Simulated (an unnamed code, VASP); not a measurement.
## One calculation of Si2GeC3, two programs

```
Si Ge C
1.0
     3.14491    0.00000    0.00000
    -1.57246    2.72358    0.00000
     0.00000    0.00000   15.50699
Si Ge C
4 2 6
Direct
  0.33333 0.66667 0.33328
  0.33333 0.66667 0.67033
  0.66667 0.33333 0.17033
  0.66667 0.33333 0.83328
  0.33333 0.66667 0.00137
  0.66667 0.33333 0.50137
  0.33333 0.66667 0.13097
  0.33333 0.66667 0.45560
  0.33333 0.66667 0.79345
  0.66667 0.33333 0.29345
  0.66667 0.33333 0.63097
  0.66667 0.33333 0.95560
```

Alike in both runs: task relaxation of cell and atoms; functional PBE; k mesh 12 × 12 × 2; occupations gaussian, width 0.02 eV; no spin polarisation.

```csv
,VASP,unnamed code
version,VASP 6.6.1,unnamed code
potentials or method,"VASP PAW PBE potentials, release 64 (Si, Ge_d, C), cutoff 600 eV","scalar-relativistic, plane waves, PAW"
valence electrons in the cell,68,68
```

```csv
,VASP,unnamed code,unnamed code less VASP
"gap on the k mesh at the Fermi level, each at its own relaxed structure (eV)",2.26,2.26,-0.003
relaxed volume (Å³/atom),11.05,11.06,+0.013
relaxed length of the cell vector where the two differ most (Å),15.501,15.508,+0.0065
```

Time and hardware:

|  | VASP | unnamed code |
| --- | --- | --- |
| wall time | not given | 106 s |
| run on | 1 core | 1 thread |
| processor | Intel Xeon 6975P-C (Granite Rapids) | Arm Neoverse V1 |
| launch command | `mpirun -np 1 vasp_std > vasp.out` | `dft run input.yaml --threads 1 --pin off --max-ram 2560MiB --backend cpu --events-out ev --progress --plain --runs-dir out` |

Each run was timed once on a shared host, so it is rough. The unnamed code's time covers its whole relaxation, of 4 steps. The unnamed code was a development build.
